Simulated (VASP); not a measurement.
Wanted: the native input for a VASP 6.6.1 run.

```
Task                   : single point
Functional             : PBE
Dispersion             : D3(BJ)
Potentials or basis    : VASP PAW PBE potentials, release 64 (W_sv, Se)
Cutoff                 : 400 eV
k mesh                 : 9 × 9 × 1
Occupations            : gaussian, width 0.05 eV
Spin                   : no spin polarisation
Dipole correction      : yes
Further INCAR settings : ALGO = Normal; EDIFF = 1e-06; NBANDS = 35; NELMDL = -8
```

The structure of WSe2 lies in POSCAR:

```
WSe2
1.0
    3.2857533156      0.0000000000      0.0000000000
   -1.6428766578      2.8455458419      0.0000000000
    0.0000000000      0.0000000000     24.2374187520
W Se
2 4
Direct
    0.0000000000      0.0000000000      0.2551573149
    1.3333333333      0.6666666667      0.5843470466
    0.3333333333      0.6666666667      0.3246512946
    0.3333333333      0.6666666667      0.1856633351
    1.0000000000      0.0000000000      0.6538410263
    1.0000000000      0.0000000000      0.5148530668
```

This cell differs from its parent crystal: layers slid over each other.

One way to write it, as run:

INCAR

```
SYSTEM = WSe2
  PREC = Accurate
  ENCUT = 400
  EDIFF = 1E-6
  ISMEAR = 0
  SIGMA = 0.05
  LREAL = .FALSE.
  LASPH = .TRUE.
  NELM = 120
  ALGO = Normal
  ISIF = 2
  LWAVE = .FALSE.
  LCHARG = .FALSE.
  LDIPOL = .TRUE.
  IDIPOL = 3
  DIPOL = 0.5 0.5 0.420
  GGA = PE
  IVDW = 12
  NBANDS = 35
  GGA_COMPAT = .FALSE.
  NELMDL = -8
```

KPOINTS

```
regular mesh
0
G
  9 9 1
  0 0 0
```

Potentials or basis: VASP PAW PBE potentials, release 64 (W_sv, Se).

Command:

```sh
$ cat potpaw_PBE.64/W_sv/POTCAR potpaw_PBE.64/Se/POTCAR > POTCAR
$ mpirun -np 1 vasp_std > vasp.out
```

Results of the run:

* Largest force: 0.120 eV/Å
* Band gap on the k mesh: 1.65 eV (least direct gap 1.66 eV)
* Dispersion energy per atom: -0.362 eV

Caveat: the cell differs from its parent crystal (layers slid over each other); spin-orbit coupling is left out, which moves the levels of the heavy elements.

Run time: 3.5 min on 1 thread of Intel Xeon 8481C, with other jobs on the host, peak memory 0.3 GiB.
